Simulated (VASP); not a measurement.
# Pt in VASP: a series of runs

Pt is run at these levels: LDA; tasks: single point, relaxation of the atoms.

Everything below comes from runs of VASP 6.6.1. Logs are shortened: lines on timing, memory, paths and dates and some standing lists are left out, and cuts for length are marked.

**1. The cell of the first run**

The cell holds a slab with vacuum, 3 atoms: a = 2.753 Å, b = 2.753 Å, c = 17.894 Å, α = 90.00°, β = 90.00°, γ = 90.00°.

**2. Single point, LDA**

INCAR

```
  PREC = Accurate
  ENCUT = 520
  EDIFF = 1E-6
  ISMEAR = 0
  SIGMA = 0.1
  LREAL = F
  LASPH = T
  NELM = 80
  ALGO = Normal
  ISIF = 2
  LWAVE = F
  LCHARG = T
  LDIPOL = T
  IDIPOL = 3
  DIPOL = 0.5 0.5 0.497
  GGA = CA
  LELF = T
  LVHAR = T
  LVACPOTAV = T
  NBANDS = 22
```

KPOINTS

```
Automatic mesh
0
Gamma
  10 10 1
```

POSCAR

```
Pt
1.0
    2.7531447025      0.0000000000      0.0000000000
    0.0000000000      2.7531447025      0.0000000000
    0.0000000000      0.0000000000     17.8935345775
Pt
3
Direct
    0.5000000000      0.5000000000      0.3912027537
    0.0000000000      0.0000000000      0.4966241433
    0.5000000000      0.5000000000      0.6019901365
```

Potentials or basis: VASP PAW LDA potentials, release 64 (Pt).

Run with:

```sh
cat potpaw_LDA.64/Pt/POTCAR > POTCAR
mpirun -np 1 vasp_std > vasp.out
```

OUTCAR:

```text
PREC = Accurate
   ENCUT = 520
   EDIFF = 1E-6
   ISMEAR = 0
   LREAL = F
   LASPH = T
   NELM = 80
   ISIF = 2
   GGA = CA

 ion  position               nearest neighbor table
   1  0.500  0.500  0.391-   2 2.71   2 2.71   2 2.71   2 2.71
   2  0.000  0.000  0.497-   3 2.71   3 2.71   3 2.71   3 2.71   1 2.71   1 2.71   1 2.71   1 2.71

   3  0.500  0.500  0.602-   2 2.71   2 2.71   2 2.71   2 2.71

  LATTYP: Found a simple tetragonal cell.
 ALAT       =     2.7531447025
 C/A-ratio  =     6.4993077048

  Lattice vectors:

 A1 = (   2.7531447025,   0.0000000000,   0.0000000000)
 A2 = (   0.0000000000,   2.7531447025,   0.0000000000)
 A3 = (   0.0000000000,   0.0000000000,  17.8935345775)

Analysis of symmetry for initial positions (statically):
=====================================================================
 Subroutine PRICEL returns:
 Original cell was already a primitive cell.

 Routine SETGRP: Setting up the symmetry group for a
 simple tetragonal supercell.

 Subroutine GETGRP returns: Found  8 space group operations
 (whereof  8 operations were pure point group operations)
 out of a pool of 16 trial point group operations.

The static configuration has the point symmetry C_4v.

Analysis of symmetry for dynamics (positions and initial velocities):
=====================================================================
 Subroutine PRICEL returns:
 Original cell was already a primitive cell.

 Routine SETGRP: Setting up the symmetry group for a
 simple tetragonal supercell.

 Subroutine GETGRP returns: Found  8 space group operations
 (whereof  8 operations were pure point group operations)
 out of a pool of 16 trial point group operations.

The dynamic configuration has the point symmetry C_4v.

 Subroutine INISYM returns: Found  8 space group operations
 (whereof  8 operations are pure point group operations),
 and found     1 'primitive' translations

----------------------------------------------------------------------------------------

                                     Primitive cell

  volume of cell :     135.6295

  direct lattice vectors                    reciprocal lattice vectors
     2.753144703  0.000000000  0.000000000     0.363221010  0.000000000  0.000000000
     0.000000000  2.753144703  0.000000000     0.000000000  0.363221010  0.000000000
     0.000000000  0.000000000 17.893534577     0.000000000  0.000000000  0.055886108

  length of vectors
     2.753144703  2.753144703 17.893534577     0.363221010  0.363221010  0.055886108

  position of ions in fractional coordinates (direct lattice)
     0.500000000  0.500000000  0.391202754
     0.000000000  0.000000000  0.496624143
     0.500000000  0.500000000  0.601990136

  ion indices of the primitive-cell ions
   primitive index   ion index
                 1           1
                 2           2
                 3           3

----------------------------------------------------------------------------------------

 KPOINTS: Automatic mesh

Automatic generation of k-mesh.
 Grid dimensions read from file:
 generate k-points for:   10   10    1

 Generating k-lattice:

  Cartesian coordinates                     Fractional coordinates (reciprocal lattice)
     0.036322101  0.000000000  0.000000000     0.100000000  0.000000000  0.000000000
     0.000000000  0.036322101  0.000000000     0.000000000  0.100000000  0.000000000
     0.000000000  0.000000000  0.055886108     0.000000000  0.000000000  1.000000000

  Length of vectors
     0.036322101  0.036322101  0.055886108

  Shift w.r.t. Gamma in fractional coordinates (k-lattice)
     0.000000000  0.000000000  0.000000000

 Subroutine IBZKPT returns following result:
 ===========================================

 Found     21 irreducible k-points:

 Following reciprocal coordinates:
            Coordinates               Weight
  0.000000  0.000000  0.000000      1.000000
  0.100000  0.000000  0.000000      4.000000
  0.200000  0.000000  0.000000      4.000000
  0.300000  0.000000  0.000000      4.000000
  0.400000  0.000000  0.000000      4.000000
  0.500000  0.000000  0.000000      2.000000
[... 13 lines left out ...]
  0.500000  0.400000  0.000000      4.000000
  0.500000  0.500000  0.000000      1.000000
   k-points           NKPTS =     21   k-points in BZ     NKDIM =     21   number of bands    NBANDS=     22
   number of dos      NEDOS =    301   number of ions     NIONS =      3
   total plane-waves  NPLWV =  56000
   dimension x,y,z NGX =    20 NGY =   20 NGZ =  140
   dimension x,y,z NGXF=    40 NGYF=   40 NGZF=  280
   ions per type =               3
   NGX,Y,Z   is equivalent  to a cutoff of  12.08, 12.08, 13.01 a.u.
   NGXF,Y,Z  is equivalent  to a cutoff of  24.15, 24.15, 26.01 a.u.
 SYSTEM =  unknown system
   PREC   = accura    normal or accurate (medium, high low for compatibility)
   ISTART =      0    job   : 0-new  1-cont  2-samecut
   ICHARG =      2    charge: 1-file 2-atom 10-const
   ISPIN  =      1    spin polarized calculation?
   LNONCOLLINEAR =      F non collinear calculations
   LSORBIT =      F    spin-orbit coupling
   LASPH  =      T    aspherical Exc in radial PAW
   ENCUT  =  520.0 eV  38.22 Ry    6.18 a.u.   5.12  5.12 33.27*2*pi/ulx,y,z
   NELM   =     80;   NELMIN=  2; NELMDL= -5     # of ELM steps
   EDIFF  = 0.1E-05   stopping-criterion for ELM
   LREAL  =      F    real-space projection
   EDIFFG = 0.1E-04   stopping-criterion for IOM
   NSW    =      0    number of steps for IOM
   IBRION =     -1    ionic relax: 0-MD 1-quasi-New 2-CG
   NFREE  =      0    steps in history (QN), initial steepest desc. (CG)
   ISIF   =      2    stress and relaxation
   ISYM   =      2    0-nonsym 1-usesym 2-fastsym
   POTIM  = 0.5000    time-step for ionic-motion
   TEBEG  =    0.0;   TEEND  =   0.0 temperature during run
   PSTRESS=    0.0 pullay stress
   NELECT =      30.0000    total number of electrons
   NUPDOWN=      -1.0000    fix difference up-down
   EMIN   =  10.00;   EMAX   =-10.00  energy-range for DOS
   EFERMI =   0.00;   METHOD = LEGACY
   ISMEAR =     0;   SIGMA  =   0.10  broadening in eV -4-tet -1-fermi 0-gaus
   EFERMI_NEDOS =   21; number of points for ismear=-14 and -15
   IALGO  =     38    algorithm
   IMIX   =      4    mixing-type and parameters
     AMIX     =   0.40;   BMIX     =  1.00
     AMIX_MAG =   1.60;   BMIX_MAG =  1.00
  volume/ion in A,a.u.               =      45.21       305.09
  Fermi-wavevector in a.u.,A,eV,Ry     =   0.990065  1.870952 13.336830  0.980229
  Thomas-Fermi vector in A             =   2.121709
   LORBIT       =      0    0 simple, 1 ext, 2 COOP (PROOUT), +10 PAW based schemes
   GGA     = CA    functional components
   LHFCALC =     F    Hartree Fock is set to
   AEXX    =    0.0000 exact exchange contribution
   IVDW    =     0    specifies the selected vdW correction
   LEPSILON=     F    determine dielectric tensor
   LRPA    =     F    only Hartree local field effects (RPA)
 non-spin polarized calculation
 Gauss-broadening in eV      SIGMA  =   0.10
  energy-cutoff  :      520.00
  volume of cell :      135.63
 maximum number of plane-waves:      3677
   NGX = 11   NGY = 11   NGZ = 67

 dipolmoment           0.000000      0.000000      0.000038 electrons x Angstroem

 number of electron      30.0000000 magnetization

 dipolmoment           0.000000      0.000000     -0.000086 electrons x Angstroem

 Free energy of the ion-electron system (eV)
  ---------------------------------------------------
  ext. energy  EPLUGINS =         0.00000000
  ---------------------------------------------------
  free energy    TOTEN  =       -20.24762567 eV

  energy without entropy =      -20.22085415  energy(sigma->0) =      -20.23423991

 E-fermi :  -0.3104     XC(G=0):  -5.5595

 val. band max:       -0.3273520250   @ k =   0.3000   0.2000   0.0000
 cond. band min:      -0.2955778735   @ k =   0.4000   0.0000   0.0000
 fundamental gap:      0.0317741515
 Fermi energy:        -0.3104390110

 k-point     1 :       0.0000    0.0000    0.0000
  band No.  band energies     occupation
      1      -9.7902      2.00000
      2      -7.1430      2.00000
      3      -7.1273      2.00000
      4      -6.8661      2.00000
      5      -5.4141      2.00000
      6      -4.3893      2.00000
[... 14 lines left out ...]
     21       6.1137      0.00000
     22       7.0295      0.00000

 k-point     2 :       0.1000    0.0000    0.0000
  band No.  band energies     occupation
      1      -9.5376      2.00000
      2      -6.9553      2.00000
      3      -6.9520      2.00000
      4      -6.6729      2.00000
      5      -5.3027      2.00000
      6      -4.2604      2.00000
[... 14 lines left out ...]
     21       6.3585      0.00000
     22       7.2035      0.00000

 k-point     3 :       0.2000    0.0000    0.0000
  band No.  band energies     occupation
      1      -8.8650      2.00000
      2      -6.7256      2.00000
      3      -6.6613      2.00000
      4      -5.9816      2.00000
      5      -4.7329      2.00000
      6      -4.0587      2.00000
[... 14 lines left out ...]
     21       7.0768      0.00000
     22       7.6318      0.00000

 k-point     4 :       0.3000    0.0000    0.0000
  band No.  band energies     occupation
      1      -8.0541      2.00000
      2      -6.8340      2.00000
      3      -6.2882      2.00000
      4      -5.1573      2.00000
      5      -4.2201      2.00000
      6      -3.6759      2.00000
[... 14 lines left out ...]
     21       7.2584      0.00000
     22       7.9010      0.00000

 k-point     5 :       0.4000    0.0000    0.0000
  band No.  band energies     occupation
      1      -7.5202      2.00000
      2      -7.0412      2.00000
      3      -5.8252      2.00000
      4      -4.6698      2.00000
      5      -4.2209      2.00000
      6      -3.8430      2.00000
[... 342 lines left out ...]
 k-point    19 :       0.4000    0.4000    0.0000
  band No.  band energies     occupation
      1      -6.8306      2.00000
      2      -6.4355      2.00000
      3      -6.3675      2.00000
      4      -6.3636      2.00000
      5      -5.1264      2.00000
      6      -4.2688      2.00000
[... 14 lines left out ...]
     21       9.4020      0.00000
     22       9.6622      0.00000

 k-point    20 :       0.5000    0.4000    0.0000
  band No.  band energies     occupation
      1      -6.9751      2.00000
      2      -6.5434      2.00000
      3      -6.5123      2.00000
      4      -6.4047      2.00000
      5      -5.2951      2.00000
      6      -4.3357      2.00000
[... 14 lines left out ...]
     21       8.1804      0.00000
     22       9.8379      0.00000

 k-point    21 :       0.5000    0.5000    0.0000
  band No.  band energies     occupation
      1      -7.1434      2.00000
      2      -6.6666      2.00000
      3      -6.5448      2.00000
      4      -6.5448      2.00000
      5      -5.4811      2.00000
      6      -4.1197      2.00000
[... 14 lines left out ...]
     21       7.7870      0.00000
     22       8.5649      0.00000

------------------------ aborting loop because EDIFF is reached ----------------------------------------

  FORCE on cell =-STRESS in cart. coord.  units (eV):
  Direction    XX          YY          ZZ          XY          YZ          ZX
  --------------------------------------------------------------------------------------
  -------------------------------------------------------------------------------------
  Total       -3.6669719     -3.6669719      0.1759180      0.0000000      0.0000000      0.0000000
  in kB      -43.3175564    -43.3175564      2.0781008      0.0000000      0.0000000      0.0000000
  external PRESSURE =     -28.1856706 kB  Pullay stress =       0.0000000 kB

 VOLUME and BASIS-vectors are now :
 -----------------------------------------------------------------------------
  energy-cutoff  :      520.00
  volume of cell :      135.63
      direct lattice vectors                 reciprocal lattice vectors
     2.753144703  0.000000000  0.000000000     0.363221010  0.000000000  0.000000000
     0.000000000  2.753144703  0.000000000     0.000000000  0.363221010  0.000000000
     0.000000000  0.000000000 17.893534577     0.000000000  0.000000000  0.055886108

 POSITION                                       TOTAL-FORCE (eV/Angst)
 -----------------------------------------------------------------------------------
      1.37657      1.37657      7.00000         0.000000     -0.000000     -0.048502
      0.00000      0.00000      8.88636        -0.000000      0.000000     -0.009243
      1.37657      1.37657     10.77173         0.000000     -0.000000      0.057745
 -----------------------------------------------------------------------------------
    total drift:                               -0.000000      0.000000      0.002120

  FREE ENERGIE OF THE ION-ELECTRON SYSTEM (eV)
  ---------------------------------------------------
  free  energy   TOTEN  =       -20.2476256656 eV

  energy  without entropy=      -20.2208541460  energy(sigma->0) =      -20.23423991

 vacuum level on the upper side and lower side of the slab         5.719         5.719
```

Run time: 55 s. Hardware: 1 thread of Intel Xeon 8481C, shared host; peak memory 0.21 GiB.

Results:

```
Free energy            : -20.2476 eV
Largest force          : 0.058 eV/Å
Band gap on the k mesh : zero (bands 15 and 16 overlap by 1.33 eV)
```

Forces in eV/Å, atoms in the order of the input:
```
Pt   0.000  0.000 -0.049
Pt   0.000  0.000 -0.009
Pt   0.000  0.000  0.058
```

Levels at points of the mesh, in eV from the Fermi level:
| k point | band 11 | band 12 | band 13 | band 14 | band 15 | band 16 | band 17 | band 18 | band 19 | band 20 |
| --- | --- | --- | --- | --- | --- | --- | --- | --- | --- | --- |
| (0.00, 0.00, 0.00) | -1.46 | -1.43 | -1.43 | -0.39 | -0.33 | 0.12 | 0.16 | 0.16 | 1.98 | 5.79 |
| (0.50, 0.00, 0.00) | -1.82 | -1.06 | -0.46 | -0.31 | 0.06 | 0.61 | 1.81 | 1.83 | 4.21 | 4.50 |
| (0.50, 0.50, 0.00) | -0.64 | -0.15 | 0.38 | 0.91 | 0.92 | 3.63 | 3.63 | 7.61 | 7.61 | 8.03 |

Caveat: spin-orbit coupling is left out, which moves the levels of the heavy elements.

(Part 1 of 2 ends here.)

The gap in the log of VASP goes by the Fermi energy; the results here count the filled bands.